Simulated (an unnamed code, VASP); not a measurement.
**Hg in VASP and in the unnamed code**

```
Hg
1.0
     6.09387    0.00000    0.00000
    -3.04693    5.27745    0.00000
     0.00000    0.00000    9.36569
Hg
2
Direct
  0.33333 0.66667 0.25000
  0.66667 0.33333 0.75000
```

Alike in both runs: task single point; functional BLYP; k mesh 7 × 7 × 4; occupations fermi-dirac, width 0.1 eV; no spin polarisation.

```csv
,VASP,unnamed code
version,VASP 6.6.1,unnamed code
potentials or method,"VASP PAW PBE potentials, release 64 (Hg)","plane waves (420 eV) with PAW, scalar-relativistic"
plane-wave cutoff (eV),520,420
valence electrons in the cell,24,40
```

```tsv
	VASP	unnamed code	unnamed code less VASP
pressure (GPa)	0.0	0.0	+0.02
```

VASP's potentials were made for PBE, not for BLYP. VASP's potentials hold 24 valence electrons a cell and the unnamed code's 40, so a difference there can come from the potentials and not from the codes.

Spin-orbit coupling is off throughout.
